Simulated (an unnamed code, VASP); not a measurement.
# Two plane-wave programs on GaP2

File INCAR:

```
PREC = Accurate ; ENCUT = 600
EDIFF = 1E-7 ; ISMEAR = 0
SIGMA = 0.1 ; LREAL = False
LASPH = True ; NELM = 80
ALGO = Normal ; ISIF = 3
LWAVE = False ; LCHARG = False
GGA = PE ; IBRION = 2
NSW = 90 ; EDIFFG = -0.04
```

File KPOINTS:

```
Automatic mesh
0
Gamma
  4 4 8
```

Contents of POSCAR:

```
GaP2
1.0
    6.1561607100      0.0000000000      0.0000000000
    0.0000000000      6.1561607100      0.0000000000
    0.0000000000      0.0000000000      2.2573686800
Ga P
2 4
Direct
    0.0000000000      0.0000000000      0.0000000000
    0.5000000000      0.5000000000      0.0000000000
    0.1767953900      0.3232046100      0.0000000000
    0.3232046100      0.8232046100      0.0000000000
    0.8232046100      0.6767953900      0.0000000000
    0.6767953900      0.1767953900      0.0000000000
```

Input for the unnamed code:

```yaml
crystal:
  lattice:
    - [6.15616071, 0.0, 0.0]
    - [0.0, 6.15616071, 0.0]
    - [0.0, 0.0, 2.25736868]
  atoms:
    - { symbol: Ga, position: [0.0, 0.0, 0.0] }
    - { symbol: Ga, position: [0.5, 0.5, 0.0] }
    - { symbol: P, position: [0.17679539, 0.32320461, 0.0] }
    - { symbol: P, position: [0.32320461, 0.82320461, 0.0] }
    - { symbol: P, position: [0.82320461, 0.67679539, 0.0] }
    - { symbol: P, position: [0.67679539, 0.17679539, 0.0] }
basis:
  ecutwfc: 420
kpoints:
  mp_grid: { grid: [4, 4, 8] }
hamiltonian:
  xc: pbe
scf:
  occupations: { method: gaussian, width: 0.1 }
  lower_state_search: "off"
output:
  forces: true
  stress: true
  eigenvalues: true
relax:
  adjacent_minimum: "off"
  f_tol: 0.04
  max_steps: 70
  cell: { stress_tol: 0.4 }
```

Alike in both runs: task relaxation of cell and atoms; functional PBE; k mesh 4 × 4 × 8; occupations gaussian, width 0.1 eV; no spin polarisation.

```csv
,VASP,unnamed code
version,VASP 6.6.1,unnamed code
potentials or method,"VASP PAW PBE potentials, release 64 (Ga_d, P), cutoff 600 eV","scalar-relativistic, plane waves, PAW"
valence electrons in the cell,46,46
```

```tsv
	VASP	unnamed code	unnamed code less VASP
gap on the k mesh at the Fermi level, each at its own relaxed structure (eV)	none	none	-
relaxed volume (Å³/atom)	18.54	18.53	-0.011
relaxed cell length with the largest relative difference (Å)	6.597	6.595	-0.0018
```

A gap of «none» marks a metal or a gap that the smearing closes.

Noted on VASP's run: the volume moved by over 15 %.

How long it took:

|  | unnamed code | VASP |
| --- | --- | --- |
| wall time | 88 s | not given |
| run on | 1 thread | 1 core |
| processor | Intel Xeon at 2.7 GHz | Intel Xeon 6975P-C (Granite Rapids) |
| launch command | `dft run input.yaml --threads 1 --pin off --max-ram 2560MiB --backend cpu --events-out ev --progress --plain --runs-dir out` | `mpirun -np 1 vasp_std > vasp.out` |

Each run was timed once on a host shared with other jobs, which can slow it. The unnamed code's time covers its whole relaxation, of 11 steps. The unnamed code was a development build.
